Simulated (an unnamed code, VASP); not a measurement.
One calculation of GeBr, two programs

```
Ge Br
1.0
     5.09071    0.00000    0.00000
    -2.54536    4.40869    0.00000
     0.00000    0.00000    5.02890
Ge Br
2 2
Direct
  0.00000 0.00000 0.00000
  0.00000 0.00000 0.50000
  0.33333 0.66667 0.75000
  0.66667 0.33333 0.25000
```

Alike in both runs: functional PBE; k mesh 6 × 6 × 2; occupations gaussian, width 0.1 eV; no spin polarisation.

The unnamed code relaxed the structure, and its values are those at the end. VASP's run is a single point on that final structure, the one shown.

|  | VASP | unnamed code |
| --- | --- | --- |
| version | VASP 6.6.1 | unnamed code |
| potentials or method | VASP PAW PBE potentials, release 64 (Ge_d, Br) | scalar-relativistic, plane waves, PAW |
| plane-wave cutoff (eV) | 520 | 420 |
| valence electrons in the cell | 42 | 42 |

VASP gave:

| Quantity | Value |
| --- | --- |
| gap on the k mesh at the Fermi level (eV) | none |
| pressure (GPa) | -0.2 |

Problem. Which values does the unnamed code return?

Solution. gap on the k mesh at the Fermi level (eV): none; pressure (GPa): -0.1.

A gap of «none» marks a metal or a gap that the smearing closes.

The k mesh is coarse, so the values compare programs but aren't converged.

Run times:

- unnamed code: 44 s of wall time on 1 thread of an Arm Neoverse V1, started by `dft run input.yaml --threads 1 --pin off --max-ram 2048MiB --backend cpu --events-out ev --progress --plain --runs-dir out`.

Each run was timed once on a shared host, so it is rough. The unnamed code's time covers its whole relaxation, of 12 steps. The unnamed code was a development build.
